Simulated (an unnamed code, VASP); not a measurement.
**Two plane-wave programs on Al2Cu**

```xyz
6
Lattice="1.4250 -6.7396 0.0000 1.4250 6.7396 0.0000 0.0000 0.0000 4.6234" Properties=species:S:1:pos:R:3 pbc="T T T"
Al    1.4250    3.0585    3.4675
Al    1.4250   -6.0166    3.4675
Al    1.4250   -3.0585    1.1558
Al    1.4250    6.0166    1.1558
Cu    1.4250   -1.5166    3.4675
Cu    1.4250    1.5166    1.1558
```

Alike in both runs: functional PBE; k mesh 14 × 14 × 8; occupations gaussian, width 0.1 eV; no spin polarisation.

The unnamed code relaxed the structure, and its values are those at the end. VASP's run is a single point on that final structure, the one shown.

|  | VASP | unnamed code |
| --- | --- | --- |
| version | VASP 6.6.1 | unnamed code |
| potentials or method | VASP PAW PBE potentials, release 64 (Al, Cu) | scalar-relativistic, plane waves, PAW |
| plane-wave cutoff (eV) | 520 | 420 |
| valence electrons in the cell | 34 | 50 |

VASP gave:

```
gap on the k mesh at the Fermi level (eV) : none
pressure (GPa)                            : 0.2
rms of the force components (eV/Å)        : 0.004
```

Q: Which values does the unnamed code return?

A: gap on the k mesh at the Fermi level (eV): none; pressure (GPa): 0.0; rms of the force components (eV/Å): 0.000.

A gap of «none» marks a metal or a gap that the smearing closes. The functional is the same, so the differences come from potentials, cutoffs and numerics. VASP's potentials hold 34 valence electrons a cell and the unnamed code's 50, so a difference there can come from the potentials and not from the codes.

Time and hardware:

|  | unnamed code | VASP |
| --- | --- | --- |
| wall time | 14 min | not given |
| run on | 1 thread | 1 core |
| processor | Intel Xeon at 2.5 GHz (Skylake/Cascade Lake) | Intel Xeon 8259CL |
| launch command | `dft run input.yaml --threads 1 --pin off --max-ram 2560MiB --backend cpu --events-out ev --progress --plain --runs-dir out` | `mpirun -np 1 vasp_std > vasp.out` |

Each run was timed once on a shared host, so it is rough. The unnamed code's time covers its whole relaxation, of 8 steps. The unnamed code was a development build. These times show the scale of the cost.
